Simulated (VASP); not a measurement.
Here is a VASP 6.6.1 calculation.

INCAR

```
PREC = Accurate ; ENCUT = 520
EDIFF = 1E-6 ; ISMEAR = 0
SIGMA = 0.1 ; LREAL = False
LASPH = True ; NELM = 80
ALGO = Normal ; ISIF = 2
LWAVE = False ; LCHARG = True
GGA = PE ; LELF = True
LVHAR = True ; NBANDS = 36
```

The input KPOINTS:

```
Automatic mesh
0
Gamma
  8 8 8
```

POSCAR

```
CoSi
1.0
    4.4380000000      0.0000000000      0.0000000000
    0.0000000000      4.4380000000      0.0000000000
    0.0000000000      0.0000000000      4.4380000000
Co Si
4 4
Direct
    0.1448149276      0.1448149276      0.1448149276
    0.3551850724      0.8551850724      0.6448149276
    0.6448149276      0.3551850724      0.8551850724
    0.8551850724      0.6448149276      0.3551850724
    0.8431043962      0.8431043962      0.8431043962
    0.6568956038      0.1568956038      0.3431043962
    0.3431043962      0.6568956038      0.1568956038
    0.1568956038      0.3431043962      0.6568956038
```

Potentials or basis: VASP PAW PBE potentials, release 64 (Co, Si).

Launch:

```bash
$ cat potpaw_PBE.64/Co/POTCAR potpaw_PBE.64/Si/POTCAR > POTCAR
$ mpirun -np 1 vasp_std > vasp.out
```

Problem. Estimate the pressure.

Solution. -1.2 GPa.

Problem. Estimate the band gap on the k mesh.

Solution. Zero (bands 26 and 27 overlap by 0.21 eV).

Forces on the atoms (eV/Å):
```
Co   0.001  0.001  0.001
Co  -0.001 -0.001  0.001
Co   0.001 -0.001 -0.001
Co  -0.001  0.001 -0.001
Si   0.001  0.001  0.001
Si  -0.001 -0.001  0.001
Si   0.001 -0.001 -0.001
Si  -0.001  0.001 -0.001
```

Spin polarisation is off, so any magnetic state and its effect on volume and gap are missing.

The PBE single point behind this (8 atoms in its input) took 77 s (wall time) on one MPI rank of AMD EPYC 9R45 (Zen 5). The host was shared, so the time is rough.
